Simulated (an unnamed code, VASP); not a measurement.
Ir in VASP and in the unnamed code

```
Ir
1.0
     0.00000    1.96769    1.96769
     1.96769    0.00000    1.96769
     1.96769    1.96769    0.00000
Ir
1
Cartesian
  0.0000 0.0000 0.0000
```

Change from the starting cell: strain +0.025 along x and y, +0.025 along z, atoms carried along.

Alike in both runs: task single point; functional r2SCAN; k mesh 22 × 22 × 22; occupations gaussian, width 0.15 eV; no spin polarisation.

```csv
,VASP,unnamed code
version,VASP 6.6.1,unnamed code
potentials or method,"VASP PAW PBE potentials, release 64 (Ir_sv_GW)","scalar-relativistic, plane waves, PAW"
plane-wave cutoff (eV),620,500
valence electrons in the cell,17,17
```

|  | VASP | unnamed code | unnamed code less VASP |
| --- | --- | --- | --- |
| gap on the k mesh at the Fermi level (eV) | none | none | - |
| pressure (GPa) | -22.9 | -22.1 | +0.84 |

VASP's potentials were made for PBE, not for r2SCAN. A gap of «none» marks a metal or a gap that the smearing closes. With one functional, cell and mesh, what is left measures potentials, basis and numerics.

Spin-orbit coupling is off throughout.

Run times:

- unnamed code: 6 s of wall time on 1 thread of an AMD EPYC 7R43 (Zen 3), started by `dft run input.yaml --threads 1 --pin off --max-ram 2560MiB --backend cpu --events-out ev --progress --plain --runs-dir out`.

Each time is that of a single run on a shared host, so it is rough. A time includes anything else that the run computed. The unnamed code was a development build.
